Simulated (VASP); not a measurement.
The system is B.

```
CELL_PARAMETERS angstrom
1.88144 -1.81459 0.00000
1.88144 1.81459 0.00000
-1.68450 0.00000 8.06045
ATOMIC_POSITIONS crystal
B 0.00000 0.00000 0.50000
B 0.00000 0.00000 0.00000
B 0.44605 0.10809 0.37247
B 0.89191 0.55395 0.12753
B 0.55395 0.89191 0.62753
B 0.10809 0.44605 0.87247
B 0.56447 0.43553 0.75000
B 0.43553 0.56447 0.25000
```

The cell was generated, and may not be a known phase.

- Program: VASP 6.6.1
- Task: relaxation of cell and atoms
- Functional: PBE
- Potentials or basis: VASP PAW PBE potentials, release 64 (B_h)
- Cutoff: 1230 eV
- k mesh: 6 × 6 × 2
- Occupations: gaussian, width 0.1 eV
- Spin: no spin polarisation

At the start: pressure 34.3 GPa; volume 6.88 Å³/atom.

Task: Where does the relaxation end?

Result: Over 28 steps the energy falls by 491.7 meV/atom and the volume is 8.01 Å³/atom (+16.5 %); space group C2/c (No. 15, to 0.1 Å) before, Cccm (No. 66, to 0.1 Å).

The path:
```tsv
step	energy change (eV)	largest force (eV/Å)	pressure (GPa)	volume (Å³)
1	0.0000	2.8631	34.27	55.04
2	-1.9059	1.2713	-11.08	67.43
3	-1.9522	1.4024	-6.46	65.24
4	-2.5018	1.3388	0.09	63.90
5	-2.5928	1.7742	4.06	63.23
6	-2.9318	1.7934	4.65	63.27
7	-3.1735	2.8827	7.12	63.24
8	-3.4918	2.0855	3.15	64.18
9	-3.6249	1.3029	-1.57	65.52
10	-3.6278	1.3698	-1.07	65.36
11	-3.7538	0.5447	-1.45	65.14
12	-3.7838	0.5106	-1.45	64.96
13	-3.8081	0.4653	-0.50	64.65
14	-3.8371	0.3639	2.61	63.71
15	-3.8554	0.3516	2.25	63.79
16	-3.8908	0.3409	1.20	64.00
17	-3.8725	0.3723	-0.97	64.36
18	-3.8986	0.3537	0.51	64.13
19	-3.9126	0.1803	-0.09	64.26
20	-3.9185	0.1653	-0.74	64.43
21	-3.9240	0.0866	-0.14	64.25
22	-3.9246	0.0953	0.15	64.17
23	-3.9269	0.0736	0.13	64.15
24	-3.9282	0.0709	0.10	64.13
25	-3.9302	0.0721	0.03	64.16
26	-3.9318	0.0751	-0.11	64.20
27	-3.9331	0.0577	0.04	64.16
28	-3.9340	0.0293	0.28	64.10
```

Final structure:
```
CELL_PARAMETERS angstrom
2.15938 -1.88749 0.22398
2.15938 1.88749 0.22398
-0.82138 0.00000 7.77878
ATOMIC_POSITIONS crystal
B 0.00000 0.00000 0.50000
B 0.00000 0.00000 0.00000
B 0.49924 0.00066 0.38918
B 0.99934 0.50076 0.11082
B 0.50076 0.99934 0.61082
B 0.00066 0.49924 0.88918
B 0.50249 0.49751 0.75000
B 0.49751 0.50249 0.25000
```

Caveat: the k points lie up to 0.40 Å⁻¹ apart in the final cell, too coarse for converged energies and pressures of a metal; the volume moved by over 15 % at a fixed basis, so the end points are rough.

Cost: the PBE cell relaxation behind this (8 atoms in its input) took 29 min (wall time) on one MPI rank of AMD EPYC 7R43 (Zen 3). Command: `mpirun -np 1 vasp_std > vasp.out`. The host was shared with other jobs.
